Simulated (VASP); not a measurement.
Write the native input for VASP 6.6.1 that does the following.

- Task: single point
- Functional: PBEsol
- Potentials or basis: VASP PAW PBE potentials, release 64 (Ir)
- Cutoff: 520 eV
- k mesh: 12 × 12 × 12
- Occupations: fermi-dirac, width 0.05 eV
- Spin: no spin polarisation
- Dipole correction: no
- Further INCAR settings: ALGO = Normal; EDIFF = 1e-06; NBANDS = 10

The structure of Ir lies in POSCAR:

```
Ir
1.0
    0.0000000000      1.8989919510      1.8989919510
    1.8989919510      0.0000000000      1.8989919510
    1.8989919510      1.8989919510      0.0000000000
Ir
1
Direct
    0.0000000000      0.0000000000      0.0000000000
```

The input as run:

INCAR

```
SYSTEM = Ir
ALGO = Normal ; EDIFF = 1E-6
ENCUT = 520 ; GGA = PS
ISIF = 2 ; ISMEAR = -1
LASPH = .True. ; LCHARG = .False.
LREAL = .False. ; LWAVE = .False.
NBANDS = 10 ; NELM = 80
PREC = Accurate ; SIGMA = 0.05
```

KPOINTS

```
k-points
0
Gamma
  12 12 12
  0 0 0
```

Potentials or basis: VASP PAW PBE potentials, release 64 (Ir).

Launch:

```sh
$ cat potpaw_PBE.64/Ir/POTCAR > POTCAR
$ mpirun -np 1 vasp_std > vasp.out
```

It gave:

```yaml
Pressure: 11.3 GPa
Band_gap_on_the_k_mesh: zero (an odd number of electrons rules out a gap without spin polarisation)
```

Caveat: the cell stands under pressure; the PAW data sets were made with another functional, which shifts forces and pressure a little; spin-orbit coupling is left out, which moves the levels of the heavy elements.

Run time: 5.5 s on 1 thread of Intel(R) Xeon(R) 6975P-C (Granite Rapids), with other jobs on the host, peak memory 0.13 GiB.
